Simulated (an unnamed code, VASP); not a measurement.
**Two plane-wave programs on KCl**

```
CELL_PARAMETERS angstrom
0.00000 3.14647 3.14647
3.14647 0.00000 3.14647
3.14647 3.14647 0.00000
ATOMIC_POSITIONS crystal
K 0.00000 0.00000 0.00000
Cl 0.50000 0.50000 0.50000
```

Alike in both runs: functional PBE0; k mesh 6 × 6 × 6; occupations fermi-dirac, width 0.05 eV; no spin polarisation.

|  | VASP | unnamed code |
| --- | --- | --- |
| version | VASP 6.6.1 | unnamed code |
| potentials or method | VASP PAW PBE potentials, release 64 (K_sv, Cl) | unnamed-code PAW |
| plane-wave cutoff (eV) | 520 | 420 |
| valence electrons in the cell | 16 | 16 |
| task | single point | band structure |

|  | VASP | unnamed code | unnamed code less VASP |
| --- | --- | --- | --- |
| gap on the k mesh at the Fermi level (eV) | 7.24 | 7.24 | -0.001 |
| least direct gap on the mesh (eV) | 7.24 | 7.24 | -0.001 |
| pressure (GPa) | 0.4 | 0.4 | -0.02 |

With one functional, cell and mesh, what is left measures potentials, basis and numerics.

Run times:

|  | VASP | unnamed code |
| --- | --- | --- |
| wall time | not given | 46 s |
| run on | 1 core | 2 threads |
| processor | virtual AMD Turin | AMD EPYC 7R13 (Zen 3) |
| GPUs | none | 1 NVIDIA H100 GPU |
| launch command | `mpirun -np 1 vasp_std > vasp.out` | not recorded |

Each run was timed once on a shared host, so it is rough. A run may also have computed things that aren't shown. The unnamed code was a development build.
